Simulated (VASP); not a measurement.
A run of VASP 6.6.1 is set up as follows.

The input INCAR:

```
  PREC = Accurate
  ENCUT = 500
  EDIFF = 1E-7
  ISMEAR = 0
  SIGMA = 0.15
  LREAL = F
  LASPH = T
  NELM = 120
  ALGO = Normal
  ISIF = 3
  LWAVE = F
  LCHARG = F
  GGA = PE
  IBRION = 2
  NSW = 36
  EDIFFG = -0.08
  GGA_COMPAT = F
  NELMIN = 4
```

KPOINTS

```
regular mesh
0
Gamma
  2 2 2
```

POSCAR

```
SbAu3S3
1.0
    5.4699797200      0.0000000000      0.0000000000
    0.0000000000      5.4699797200      0.0000000000
    0.0000000000      0.0000000000      5.4699797200
Sb S Au
1 3 3
Direct
    0.5000000000      0.5000000000      0.5000000000
    0.5000000000      0.0000000000      0.0000000000
    0.0000000000      0.5000000000      0.0000000000
    0.0000000000      0.0000000000      0.5000000000
    0.5000000000      0.5000000000      0.0000000000
    0.0000000000      0.5000000000      0.5000000000
    0.5000000000      0.0000000000      0.5000000000
```

Potentials or basis: VASP PAW PBE potentials, release 64 (Sb, S, Au).

Command:

```console
$ cat potpaw_PBE.64/Sb/POTCAR potpaw_PBE.64/S/POTCAR potpaw_PBE.64/Au/POTCAR > POTCAR
$ mpirun -np 1 vasp_std > vasp.out
```

(1) Estimate the space group after relaxing (to 0.1 Å).

(2) Predict the relaxed cell.

(3) Predict the band gap on the k mesh.

(4) Predict the relaxed volume.

## Answers

(1) Pm-3m (No. 221).

(2) a = 5.352 Å, b = 5.352 Å, c = 5.352 Å, α = 90.00°, β = 90.00°, γ = 90.00°.

(3) zero (bands 28 and 29 overlap by 1.98 eV).

(4) 21.90 Å³/atom.

Caveat: the k points lie up to 0.59 Å⁻¹ apart in the final cell, too coarse for converged energies and pressures of a metal; the highest band is partly filled, so the run has too few bands; spin-orbit coupling is left out, which moves the levels of the heavy elements.

Time and hardware: the PBE cell relaxation behind this (7 atoms in its input) needed 88 s of wall time on one MPI rank of Intel Xeon 8481C. The host was shared with other jobs.
